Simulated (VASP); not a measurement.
AlNi3: single point with r2SCAN

AlNi3:

```
CELL_PARAMETERS angstrom
0.00000 2.80189 2.80189
2.80189 0.00000 2.80189
2.80189 2.80189 0.00000
ATOMIC_POSITIONS crystal
Al 0.50000 0.50000 0.50000
Ni 0.25000 0.25000 0.25000
Ni 0.00000 0.00000 0.00000
Ni 0.75000 0.75000 0.75000
```

* Program: VASP 6.6.1
* Task: single point
* Functional: r2SCAN
* Potentials or basis: VASP PAW PBE potentials, release 64 (Al, Ni)
* Cutoff: 520 eV
* k mesh: 14 × 14 × 14
* Occupations: methfessel-paxton, width 0.3 eV
* Spin: no spin polarisation
* Dipole correction: no
* Further INCAR settings: ALGO = Normal; EDIFF = 1e-06; NBANDS = 24

```yaml
Pressure: -0.1 GPa
Band_gap_on_the_k_mesh: zero (an odd number of electrons rules out a gap without spin polarisation)
```

Levels at points of the mesh, in eV from the Fermi level:
```
           k point  band 12  band 13  band 14  band 15  band 16  band 17  band 18  band 19  band 20  band 21
(0.00, 0.00, 0.00)    -0.93    -0.57    -0.57    -0.54    -0.54     5.68     5.68     5.68     6.20     6.20
(0.50, 0.00, 0.00)    -1.75    -0.67    -0.67    -0.47    -0.47    -0.12     4.53     4.53     5.00     5.00
(0.50, 0.50, 0.00)    -1.23    -1.08    -0.71    -0.57    -0.42    -0.33    -0.33     0.01     4.53     4.99
```

Run time: 4.1 min on 1 thread of Intel(R) Xeon(R) 6975P-C (Granite Rapids) (shared host), peak memory 0.24 GiB.

Caveat: the PAW data sets were made with another functional, which shifts forces and pressure a little. Spin polarisation is off, so any magnetic state and its effect on volume and gap are missing.
